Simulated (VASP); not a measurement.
The system is Hf3N4.

```
CELL_PARAMETERS angstrom
-3.43318 3.43318 3.43318
3.43318 -3.43318 3.43318
3.43318 3.43318 -3.43318
ATOMIC_POSITIONS crystal
Hf 0.25000 0.62500 0.37500
Hf 0.37500 0.25000 0.62500
Hf 0.75000 0.87500 0.12500
Hf 0.12500 0.75000 0.87500
Hf 0.62500 0.37500 0.25000
Hf 0.87500 0.12500 0.75000
N 0.12571 0.12571 0.12571
N 0.87429 0.50000 0.00000
N 0.50000 0.00000 0.37429
N 0.00000 0.87429 0.50000
N 0.37429 0.50000 0.00000
N 0.62571 0.62571 0.62571
N 0.00000 0.37429 0.50000
N 0.50000 0.00000 0.87429
```

```yaml
Program: VASP 6.6.1
Task: relaxation of the atoms
Functional: PBE
Potentials_or_basis: VASP PAW PBE potentials, release 64 (Hf_pv, N)
Cutoff: 520 eV
k_mesh: 6 × 6 × 6
Occupations: gaussian, width 0.02 eV
Spin: no spin polarisation
```

At the start: pressure -14.4 GPa; volume 11.56 Å³/atom.

Question: How do energy, volume and symmetry change on relaxing?

Answer: Over 5 steps the energy falls by 4.8 meV/atom at a fixed cell; space group I-43d (No. 220, to 0.1 Å) before and after.

The path:
```csv
step,energy change (eV),largest force (eV/Å),pressure (GPa)
1,0.0000,0.2429,-14.36
2,-0.0210,0.2040,-13.74
3,-0.0610,0.0775,-11.70
4,-0.0222,0.2270,-6.83
5,-0.0671,0.0067,-10.56
```

Final structure:
```
Hf N
1.0
    -3.43318    3.43318    3.43318
     3.43318   -3.43318    3.43318
     3.43318    3.43318   -3.43318
Hf N
6 8
Direct
  0.25000 0.62500 0.37500
  0.37500 0.25000 0.62500
  0.75000 0.87500 0.12500
  0.12500 0.75000 0.87500
  0.62500 0.37500 0.25000
  0.87500 0.12500 0.75000
  0.11482 0.11482 0.11482
  0.88518 0.50000 0.00000
  0.50000 0.00000 0.38518
  0.00000 0.88518 0.50000
  0.38518 0.50000 0.00000
  0.61482 0.61482 0.61482
  0.00000 0.38518 0.50000
  0.50000 0.00000 0.88518
```

Timing: the PBE relaxation behind this (14 atoms in its input) took 5.8 min of wall time on 4 MPI ranks of AMD EPYC 7R43 (Zen 3). The command was `mpirun -np 4 vasp_std > vasp.out`. The host was shared, so the time is rough.
